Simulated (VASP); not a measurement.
# PbO (Pbcm) in VASP: further runs

The runs below take PbO through relaxation of shape and atoms at fixed volume, with PBE+D3(BJ).

Program: VASP 6.6.1. These are calculated values, not measurements. Logs are shortened: lines on timing, memory, paths and dates and some standing lists are left out, and cuts for length are marked.

## Step 1: The cell of the first run

The structure is orthorhombic, space group Pbcm (No. 57). Conventional cell: a = 5.802 Å, b = 5.468 Å, c = 4.728 Å, α = 90.00°, β = 90.00°, γ = 90.00°. Pb (site symmetry m) has 4 O at 2.23 to 2.46 Å within 2.9 Å. Within 3.4 Å of O (site symmetry m) lie 5 Pb at 2.23 to 3.32 Å and 6 O at 2.95 to 3.18 Å.

## Step 2: Relaxation of shape and atoms at fixed volume, PBE+D3(BJ) (18.75 Å³/atom)

INCAR

```
SYSTEM = PbO
ALGO     = Normal         ! electronic algorithm
EDIFF    = 1E-7           ! SCF threshold, eV
EDIFFG   = -0.01          ! ionic threshold
ENCUT    = 600            ! plane-wave cutoff, eV
GGA      = PE             ! functional
GGA_COMPAT= .False.      
IBRION   = 2              ! ionic algorithm
ISIF     = 4              ! what is computed and relaxed
ISMEAR   = 0              ! smearing method
IVDW     = 12             ! dispersion correction
LASPH    = .True.         ! aspherical terms in the spheres
LCHARG   = .False.        ! write CHGCAR
LREAL    = .False.        ! projectors in reciprocal space
LWAVE    = .False.        ! write WAVECAR
NELM     = 120            ! most SCF steps
NELMIN   = 4            
NSW      = 60             ! ionic steps
PREC     = Accurate       ! precision mode
SIGMA    = 0.05           ! smearing width, eV
```

KPOINTS

```
k-points
0
Gamma
  4 6 6
  0 0 0
```

POSCAR

```
PbO
1.0
    5.8016195565      0.0000000000      0.0000000000
    0.0000000000      5.4678165209      0.0000000000
    0.0000000000      0.0000000000      4.7275485808
Pb O
4 4
Direct
    0.2321581117     -0.0107632673      0.2500000000
    0.7678418883      1.0107632673      0.7500000000
    0.2321581117      0.5107632673      0.7500000000
    0.7678418883      0.4892367327      0.2500000000
    0.8596774442      0.0888997308      0.2500000000
    0.1403225558      0.9111002692      0.7500000000
    0.8596774442      0.4111002692      0.7500000000
    0.1403225558      0.5888997308      0.2500000000
```

Potentials or basis: VASP PAW PBE potentials, release 64 (Pb_d, O).

On the command line:

```bash
$ cat potpaw_PBE.64/Pb_d/POTCAR potpaw_PBE.64/O/POTCAR > POTCAR
$ mpirun -np 1 vasp_std > vasp.out
```

OUTCAR:

```text
SYSTEM = PbO
   EDIFF = 1E-7
   EDIFFG = -0.01
   ENCUT = 600
   GGA = PE
   IBRION = 2
   ISIF = 4
   ISMEAR = 0
   IVDW = 12
   LASPH = .True.
   LREAL = .False.
   NELM = 120
   NELMIN = 4
   NSW = 60
   PREC = Accurate
 IVDW          = 12

 ion  position               nearest neighbor table
   1  0.232  0.989  0.250-   5 2.23   8 2.25   6 2.46   6 2.46   3 3.53   3 3.53   2 3.59   2 3.59
                             3 3.70   3 3.70   4 3.84   4 3.84   2 3.91   2 3.91   4 4.14   4 4.14
   2  0.768  0.011  0.750-   6 2.23   7 2.25   5 2.46   5 2.46   4 3.53   4 3.53   1 3.59   1 3.59
                             4 3.70   4 3.70   3 3.84   3 3.84   1 3.91   1 3.91   3 4.14   3 4.14
   3  0.232  0.511  0.750-   7 2.23   6 2.25   8 2.46   8 2.46   1 3.53   1 3.53   4 3.59   4 3.59
                             1 3.70   1 3.70   2 3.84   2 3.84   4 3.91   4 3.91   2 4.14   2 4.14
   4  0.768  0.489  0.250-   8 2.23   5 2.25   7 2.46   7 2.46   2 3.53   2 3.53   3 3.59   3 3.59
                             2 3.70   2 3.70   1 3.84   1 3.84   3 3.91   3 3.91   1 4.14   1 4.14
   5  0.860  0.089  0.250-   1 2.23   4 2.25   2 2.46   2 2.46
   6  0.140  0.911  0.750-   2 2.23   3 2.25   1 2.46   1 2.46
   7  0.860  0.411  0.750-   3 2.23   2 2.25   4 2.46   4 2.46
   8  0.140  0.589  0.250-   4 2.23   1 2.25   3 2.46   3 2.46

  LATTYP: Found a simple orthorhombic cell.
 ALAT       =     4.7275485808
 B/A-ratio  =     1.1565860038
 C/A-ratio  =     1.2271940642

  Lattice vectors:

 A1 = (   0.0000000000,   0.0000000000,  -4.7275485808)
 A2 = (   0.0000000000,   5.4678165209,   0.0000000000)
 A3 = (   5.8016195565,   0.0000000000,   0.0000000000)

Analysis of symmetry for initial positions (statically):
=====================================================================
 Subroutine PRICEL returns:
 Original cell was already a primitive cell.

 Routine SETGRP: Setting up the symmetry group for a
 simple orthorhombic supercell.

 Subroutine GETGRP returns: Found  8 space group operations
 (whereof  2 operations were pure point group operations)
 out of a pool of  8 trial point group operations.

The static configuration has the point symmetry S_2 .
 The point group associated with its full space group is D_2h.

Analysis of symmetry for dynamics (positions and initial velocities):
=====================================================================
 Subroutine PRICEL returns:
 Original cell was already a primitive cell.

 Routine SETGRP: Setting up the symmetry group for a
 simple orthorhombic supercell.

 Subroutine GETGRP returns: Found  8 space group operations
 (whereof  2 operations were pure point group operations)
 out of a pool of  8 trial point group operations.

The dynamic configuration has the point symmetry S_2 .
 The point group associated with its full space group is D_2h.

 Subroutine INISYM returns: Found  8 space group operations
 (whereof  2 operations are pure point group operations),
 and found     1 'primitive' translations

----------------------------------------------------------------------------------------

                                     Primitive cell

  volume of cell :     149.9682

  direct lattice vectors                    reciprocal lattice vectors
     5.801619557  0.000000000  0.000000000     0.172365663  0.000000000  0.000000000
     0.000000000  5.467816521  0.000000000     0.000000000  0.182888361  0.000000000
     0.000000000  0.000000000  4.727548581     0.000000000  0.000000000  0.211526118

  length of vectors
     5.801619557  5.467816521  4.727548581     0.172365663  0.182888361  0.211526118

  position of ions in fractional coordinates (direct lattice)
     0.232158112  0.989236733  0.250000000
     0.767841888  0.010763267  0.750000000
     0.232158112  0.510763267  0.750000000
     0.767841888  0.489236733  0.250000000
     0.859677444  0.088899731  0.250000000
     0.140322556  0.911100269  0.750000000
     0.859677444  0.411100269  0.750000000
     0.140322556  0.588899731  0.250000000

  ion indices of the primitive-cell ions
   primitive index   ion index
                 1           1
                 2           2
                 3           3
                 4           4
                 5           5
                 6           6
                 7           7
                 8           8

----------------------------------------------------------------------------------------

 KPOINTS: k-points

Automatic generation of k-mesh.
 Grid dimensions read from file:
 generate k-points for:    4    6    6

 Generating k-lattice:

  Cartesian coordinates                     Fractional coordinates (reciprocal lattice)
     0.043091416  0.000000000  0.000000000     0.250000000  0.000000000  0.000000000
     0.000000000  0.030481393  0.000000000     0.000000000  0.166666667  0.000000000
     0.000000000  0.000000000  0.035254353     0.000000000  0.000000000  0.166666667

  Length of vectors
     0.043091416  0.030481393  0.035254353

  Shift w.r.t. Gamma in fractional coordinates (k-lattice)
     0.000000000  0.000000000  0.000000000

 Subroutine IBZKPT returns following result:
 ===========================================

 Found     48 irreducible k-points:

 Following reciprocal coordinates:
            Coordinates               Weight
  0.000000  0.000000  0.000000      1.000000
  0.250000  0.000000  0.000000      2.000000
  0.500000  0.000000  0.000000      1.000000
  0.000000  0.166667  0.000000      2.000000
  0.250000  0.166667  0.000000      4.000000
  0.500000  0.166667  0.000000      2.000000
[... 16 lines left out ...]
  0.250000  0.500000  0.166667      4.000000
  0.500000  0.500000  0.166667      2.000000
 [... further k-points ...]
   k-points           NKPTS =     48   k-points in BZ     NKDIM =     48   number of bands    NBANDS=     48
   number of dos      NEDOS =    301   number of ions     NIONS =      8
   total plane-waves  NPLWV =  92160
   dimension x,y,z NGX =    48 NGY =   48 NGZ =   40
   dimension x,y,z NGXF=    96 NGYF=   96 NGZF=   80
   ions per type =               4   4
   NGX,Y,Z   is equivalent  to a cutoff of  13.75, 14.59, 14.07 a.u.
   NGXF,Y,Z  is equivalent  to a cutoff of  27.51, 29.19, 28.13 a.u.
 SYSTEM =  PbO
   PREC   = accura    normal or accurate (medium, high low for compatibility)
   ISTART =      0    job   : 0-new  1-cont  2-samecut
   ICHARG =      2    charge: 1-file 2-atom 10-const
   ISPIN  =      1    spin polarized calculation?
   LNONCOLLINEAR =      F non collinear calculations
   LSORBIT =      F    spin-orbit coupling
   LASPH  =      T    aspherical Exc in radial PAW
   ENCUT  =  600.0 eV  44.10 Ry    6.64 a.u.  11.59 10.92  9.44*2*pi/ulx,y,z
   NELM   =    120;   NELMIN=  4; NELMDL= -5     # of ELM steps
   EDIFF  = 0.1E-06   stopping-criterion for ELM
   LREAL  =      F    real-space projection
   EDIFFG = -.1E-01   stopping-criterion for IOM
   NSW    =     60    number of steps for IOM
   IBRION =      2    ionic relax: 0-MD 1-quasi-New 2-CG
   NFREE  =      1    steps in history (QN), initial steepest desc. (CG)
   ISIF   =      4    stress and relaxation
   ISYM   =      2    0-nonsym 1-usesym 2-fastsym
   POTIM  = 0.5000    time-step for ionic-motion
   TEBEG  =    0.0;   TEEND  =   0.0 temperature during run
   PSTRESS=    0.0 pullay stress
   NELECT =      80.0000    total number of electrons
   NUPDOWN=      -1.0000    fix difference up-down
   EMIN   =  10.00;   EMAX   =-10.00  energy-range for DOS
   EFERMI =   0.00;   METHOD = LEGACY
   ISMEAR =     0;   SIGMA  =   0.05  broadening in eV -4-tet -1-fermi 0-gaus
   EFERMI_NEDOS =   21; number of points for ismear=-14 and -15
   IALGO  =     38    algorithm
   IMIX   =      4    mixing-type and parameters
     AMIX     =   0.40;   BMIX     =  1.00
     AMIX_MAG =   1.60;   BMIX_MAG =  1.00
  volume/ion in A,a.u.               =      18.75       126.50
  Fermi-wavevector in a.u.,A,eV,Ry     =   1.327716  2.509019 23.984745  1.762829
  Thomas-Fermi vector in A             =   2.457007
   LORBIT       =      0    0 simple, 1 ext, 2 COOP (PROOUT), +10 PAW based schemes
   GGA     = PE    functional components
   LHFCALC =     F    Hartree Fock is set to
   AEXX    =    0.0000 exact exchange contribution
   IVDW    =    12    specifies the selected vdW correction
   LEPSILON=     F    determine dielectric tensor
   LRPA    =     F    only Hartree local field effects (RPA)
 conjugate gradient relaxation of ions
 non-spin polarized calculation
 Gauss-broadening in eV      SIGMA  =   0.05
  energy-cutoff  :      600.00
  volume of cell :      149.97
 maximum number of plane-waves:      5054
 NGX is ok and might be reduce to    48

--------------------------------------- Ionic step        1  -------------------------------------------

 number of electron      80.0000023 magnetization

 Free energy of the ion-electron system (eV)
  ---------------------------------------------------
  ext. energy  EPLUGINS =         0.00000000
  ---------------------------------------------------
  free energy    TOTEN  =       -42.64356605 eV

  energy without entropy =      -42.64356605  energy(sigma->0) =      -42.64356605

------------------------ aborting loop because EDIFF is reached ----------------------------------------

 Edisp (eV)   -2.03437

 E8    (eV) :    -0.9325

  FORCE on cell =-STRESS in cart. coord.  units (eV):
  Direction    XX          YY          ZZ          XY          YZ          ZX
  --------------------------------------------------------------------------------------
  -------------------------------------------------------------------------------------
  Total       3.59460     3.34007     3.35864     0.00000    -0.00000     0.00000
  in kB      38.40273    35.68347    35.88187     0.00000    -0.00000     0.00000
  external pressure =       36.66 kB  Pullay stress =        0.00 kB
[... 115 lines left out ...]
  FREE ENERGIE OF THE ION-ELECTRON SYSTEM (eV)
  ---------------------------------------------------
  free  energy   TOTEN  =       -44.7244587799 eV

  energy  without entropy=      -44.7244587799  energy(sigma->0) =      -44.72445878

[... ionic steps 4 to 11 ...]

--------------------------------------- Ionic step       12  -------------------------------------------

 number of electron      80.0000014 magnetization

------------------------ aborting loop because EDIFF is reached ----------------------------------------

 Edisp (eV)   -2.03480

 E8    (eV) :    -0.9327
[... 81 lines left out ...]
  energy  without entropy=      -44.7329785020  energy(sigma->0) =      -44.73297850

--------------------------------------- Ionic step       14  -------------------------------------------

 number of electron      80.0000012 magnetization

 Free energy of the ion-electron system (eV)
  ---------------------------------------------------
  ext. energy  EPLUGINS =         0.00000000
  ---------------------------------------------------
  free energy    TOTEN  =       -42.69822630 eV

  energy without entropy =      -42.69822630  energy(sigma->0) =      -42.69822630

 E-fermi :   5.3440     XC(G=0): -10.2500

 val. band max:        5.0603873332   @ k =   0.5000   0.1667   0.0000
 cond. band min:       7.0236059095   @ k =   0.5000   0.5000   0.3333
 fundamental gap:      1.9632185763
 Fermi energy:         5.3440162226

 k-point     1 :       0.0000    0.0000    0.0000
  band No.  band energies     occupation
      1     -12.4479      2.00000
      2     -12.3629      2.00000
      3     -12.2838      2.00000
      4     -12.2095      2.00000
      5     -10.4877      2.00000
      6     -10.4325      2.00000
[... 1213 lines left out ...]
     47      11.8615      0.00000
     48      11.8615      0.00000

 [... further k-points ...]

------------------------ aborting loop because EDIFF is reached ----------------------------------------

 Edisp (eV)   -2.03481

 E8    (eV) :    -0.9327

  FORCE on cell =-STRESS in cart. coord.  units (eV):
  Direction    XX          YY          ZZ          XY          YZ          ZX
  --------------------------------------------------------------------------------------
  -------------------------------------------------------------------------------------
  Total       0.89346     0.85804     0.88306     0.00000     0.00000     0.00000
  in kB       9.54527     9.16687     9.43411     0.00000     0.00000     0.00000
  external pressure =        9.38 kB  Pullay stress =        0.00 kB
[... 23 lines left out ...]
  FREE ENERGIE OF THE ION-ELECTRON SYSTEM (eV)
  ---------------------------------------------------
  free  energy   TOTEN  =       -44.7330342771 eV

  energy  without entropy=      -44.7330342771  energy(sigma->0) =      -44.73303428

 reached required accuracy - stopping structural energy minimisation
```

Wall time 88 min (1 thread of Oxide Virtual Turin-like, shared host); peak memory 0.49 GiB.

Results:

- Free energy: -44.7330 eV
- Energy gained by relaxing: 6.9 meV/atom
- Ionic steps: 14
- Pressure after relaxing: 0.9 GPa
- Largest force after relaxing: 0.004 eV/Å
- Band gap on the k mesh: 1.96 eV (least direct gap 2.17 eV)
- Dispersion energy per atom: -0.254 eV

Forces on the atoms (eV/Å):
```
Pb   0.001  0.003  0.000
Pb  -0.001 -0.003  0.000
Pb   0.001 -0.003  0.000
Pb  -0.001  0.003  0.000
O    0.003 -0.003  0.000
O   -0.003  0.003  0.000
O    0.003  0.003  0.000
O   -0.003 -0.003  0.000
```

The path:
| step | energy change (eV) | largest force (eV/Å) | pressure (GPa) | volume (Å³) |
| --- | --- | --- | --- | --- |
| 1 | 0.0000 | 0.6081 | 3.67 | 149.97 |
| 2 | -0.0446 | 0.1318 | 1.80 | 149.97 |
| 3 | -0.0465 | 0.0603 | 1.34 | 149.97 |
| 4 | -0.0506 | 0.0625 | 1.19 | 149.97 |
| 5 | -0.0510 | 0.0868 | 1.12 | 149.97 |
| 6 | -0.0528 | 0.0633 | 1.07 | 149.97 |
| 7 | -0.0533 | 0.0617 | 0.97 | 149.97 |
| 8 | -0.0535 | 0.0550 | 1.00 | 149.97 |
| 9 | -0.0546 | 0.0282 | 0.96 | 149.97 |
| 10 | -0.0548 | 0.0125 | 0.94 | 149.97 |
| 11 | -0.0548 | 0.0130 | 0.94 | 149.97 |
| 12 | -0.0549 | 0.0129 | 0.94 | 149.97 |
| 13 | -0.0550 | 0.0141 | 0.93 | 149.97 |
| 14 | -0.0551 | 0.0041 | 0.94 | 149.97 |

Final structure:
```yaml
crystal:
  lattice:
    - [5.75821, 0.00000, 0.00000]
    - [0.00000, 5.44193, 0.00000]
    - [0.00000, 0.00000, 4.78585]
  atoms:
    - { symbol: Pb, position: [0.23786, 0.99325, 0.25000] }
    - { symbol: Pb, position: [0.76214, 0.00675, 0.75000] }
    - { symbol: Pb, position: [0.23786, 0.50675, 0.75000] }
    - { symbol: Pb, position: [0.76214, 0.49325, 0.25000] }
    - { symbol: O, position: [0.85498, 0.08493, 0.25000] }
    - { symbol: O, position: [0.14502, 0.91507, 0.75000] }
    - { symbol: O, position: [0.85498, 0.41507, 0.75000] }
    - { symbol: O, position: [0.14502, 0.58493, 0.25000] }
```

Caveat: spin-orbit coupling is left out, which moves the levels of the heavy elements. A k mesh can miss the band edges.

## Step 3: Relaxation of shape and atoms at fixed volume, PBE+D3(BJ) (17.18 Å³/atom)

This run uses another cell than the first one, of 17.18 Å³/atom.

INCAR

```
SYSTEM = PbO
ALGO = Normal
EDIFF = 1E-7
EDIFFG = -0.01
ENCUT = 600
GGA = PE
GGA_COMPAT = .False.
IBRION = 2
ISIF = 4
ISMEAR = 0
IVDW = 12
LASPH = .True.
LCHARG = .False.
LREAL = .False.
LWAVE = .False.
NELM = 120
NELMIN = 4
NSW = 60
PREC = Accurate
SIGMA = 0.05
```

KPOINTS is that of step 2.

POSCAR

```
PbO
1.0
    5.5759772026      0.0000000000      0.0000000000
    0.0000000000      5.2459422783      0.0000000000
    0.0000000000      0.0000000000      4.6996565568
Pb O
4 4
Direct
    0.2427025149     -0.0029695005      0.2500000000
    0.7572974851      1.0029695005      0.7500000000
    0.2427025149      0.5029695005      0.7500000000
    0.7572974851      0.4970304995      0.2500000000
    0.8521627091      0.0801805504      0.2500000000
    0.1478372909      0.9198194496      0.7500000000
    0.8521627091      0.4198194496      0.7500000000
    0.1478372909      0.5801805504      0.2500000000
```

Potentials or basis: VASP PAW PBE potentials, release 64 (Pb_d, O).

On the command line:

```bash
$ cat potpaw_PBE.64/Pb_d/POTCAR potpaw_PBE.64/O/POTCAR > POTCAR
$ mpirun -np 1 vasp_std > vasp.out
```

Run time: 71 min. Hardware: 1 thread of Oxide Virtual Turin-like, shared host; peak memory 0.44 GiB.

It converged, with:

```
Free energy                  : -44.5143 eV
Energy gained by relaxing    : 7.4 meV/atom
Ionic steps                  : 12
Pressure after relaxing      : 4.8 GPa
Largest force after relaxing : 0.009 eV/Å
Band gap on the k mesh       : 1.84 eV (least direct gap 1.96 eV)
Dispersion energy per atom   : -0.277 eV
```

Forces in eV/Å, atoms in the order of the input:
```
Pb  -0.004  0.005  0.000
Pb   0.004 -0.005  0.000
Pb  -0.004 -0.005  0.000
Pb   0.004  0.005  0.000
O    0.001 -0.009  0.000
O   -0.001  0.009  0.000
O    0.001  0.009  0.000
O   -0.001 -0.009  0.000
```

Stress tensor (GPa, compression positive):
```
4.80 0.00 0.00
0.00 4.75 0.00
0.00 0.00 4.85
```

Step by step:
```tsv
step	energy change (eV)	largest force (eV/Å)	pressure (GPa)	volume (Å³)
1	0.0000	0.6547	7.61	137.47
2	-0.0487	0.1116	5.49	137.47
3	-0.0497	0.0728	5.16	137.47
4	-0.0540	0.0591	5.00	137.47
5	-0.0542	0.0767	4.95	137.47
6	-0.0558	0.0626	4.91	137.47
7	-0.0565	0.0642	4.86	137.47
8	-0.0577	0.0424	4.82	137.47
9	-0.0582	0.0278	4.79	137.47
10	-0.0584	0.0207	4.78	137.47
11	-0.0588	0.0071	4.79	137.47
12	-0.0590	0.0091	4.80	137.47
```

Final structure:
```
Pb O
1.0
     5.55559    0.00000    0.00000
     0.00000    5.20459    0.00000
     0.00000    0.00000    4.75438
Pb O
4 4
Direct
  0.24832 0.00141 0.25000
  0.75168 0.99859 0.75000
  0.24832 0.49859 0.75000
  0.75168 0.50141 0.25000
  0.84875 0.07441 0.25000
  0.15125 0.92559 0.75000
  0.84875 0.42559 0.75000
  0.15125 0.57441 0.25000
```

Levels at points of the mesh, in eV from the valence-band top:
| k point | band 36 | band 37 | band 38 | band 39 | band 40 | band 41 | band 42 | band 43 | band 44 | band 45 |
| --- | --- | --- | --- | --- | --- | --- | --- | --- | --- | --- |
| (0.00, 0.00, 0.00) | -2.01 | -1.58 | -1.37 | -0.82 | -0.20 | 3.66 | 4.15 | 4.32 | 5.82 | 5.98 |
| (0.50, 0.00, 0.00) | -1.72 | -1.48 | -0.50 | -0.34 | -0.04 | 2.79 | 3.16 | 3.38 | 5.00 | 5.89 |
| (0.00, 0.50, 0.00) | -1.80 | -0.92 | -0.92 | -0.13 | -0.13 | 4.27 | 4.27 | 4.73 | 4.73 | 5.28 |
| (0.50, 0.50, 0.00) | -1.64 | -0.47 | -0.47 | -0.29 | -0.29 | 3.28 | 3.28 | 3.89 | 3.89 | 4.12 |
| (0.00, 0.00, 0.50) | -1.53 | -0.70 | -0.70 | -0.18 | -0.18 | 4.25 | 4.25 | 5.20 | 5.20 | 5.43 |
| (0.50, 0.00, 0.50) | -1.05 | -0.37 | -0.37 | -0.34 | -0.34 | 3.30 | 3.30 | 3.57 | 3.57 | 4.80 |
| (0.00, 0.50, 0.50) | -1.34 | -0.55 | -0.55 | -0.55 | -0.55 | 3.46 | 3.46 | 3.46 | 3.46 | 6.42 |
| (0.50, 0.50, 0.50) | -1.35 | -0.48 | -0.48 | -0.48 | -0.48 | 2.52 | 2.52 | 2.52 | 2.52 | 7.15 |

Caveat: spin-orbit coupling is left out, which moves the levels of the heavy elements.
